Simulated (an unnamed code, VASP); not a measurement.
One calculation of W, two programs

INCAR

```
PREC = Accurate ; ENCUT = 520
EDIFF = 1E-6 ; ISMEAR = 0
SIGMA = 0.15 ; LREAL = False
LASPH = True ; NELM = 80
ALGO = Fast ; ISIF = 2
LWAVE = False ; LCHARG = False
GGA = PS ; NBANDS = 13
```

Contents of KPOINTS:

```
regular mesh
0
Gamma
  20 20 20
```

File POSCAR:

```
W
1.0
    0.0000000000      2.0909000000      1.9995500000
    2.0909000000      0.0000000000      1.9995500000
    2.0909000000      2.0909000000      0.0000000000
W
1
Direct
    0.0000000000      0.0000000000      0.0000000000
```

Input for the unnamed code:

```yaml
crystal:
  lattice:
    - [0.0, 2.0909, 1.99955]
    - [2.0909, 0.0, 1.99955]
    - [2.0909, 2.0909, 0.0]
  atoms:
    - { symbol: W, position: [0.0, 0.0, 0.0] }
basis:
  ecutwfc: 420
kpoints:
  mp_grid: { grid: [20, 20, 20] }
hamiltonian:
  xc: pbesol
scf:
  occupations: { method: gaussian, width: 0.15 }
output:
  forces: true
  stress: true
  eigenvalues: true
```

Change from the starting cell: strain +0.030 along x and y, -0.015 along z, atoms carried along.

Alike in both runs: task single point; functional PBEsol; k mesh 20 × 20 × 20; occupations gaussian, width 0.15 eV; no spin polarisation.

```csv
,VASP,unnamed code
version,VASP 6.6.1,unnamed code
potentials or method,"VASP PAW PBE potentials, release 64 (W_sv)","scalar-relativistic, plane waves, PAW"
plane-wave cutoff (eV),520,420
valence electrons in the cell,14,14
```

```tsv
	VASP	unnamed code	unnamed code less VASP
gap on the k mesh at the Fermi level (eV)	none	none	-
pressure (GPa)	-22.4	-22.7	-0.28
traceless stress, the component that is largest in VASP (GPa)	-8.42	-8.40	+0.027
```

VASP's potentials were made for PBE, not for PBEsol. A gap of «none» marks a metal or a gap that the smearing closes.

Spin-orbit coupling is off throughout.

Time and hardware:

- unnamed code: 5.4 s of wall time on 1 thread of an Arm Neoverse V2, started by `dft run input.yaml --threads 1 --pin off --max-ram 2560MiB --backend cpu --events-out ev --progress --plain --runs-dir out`.

Each run was timed once on a shared host, so it is rough. A time includes anything else that the run computed. The unnamed code was a development build.
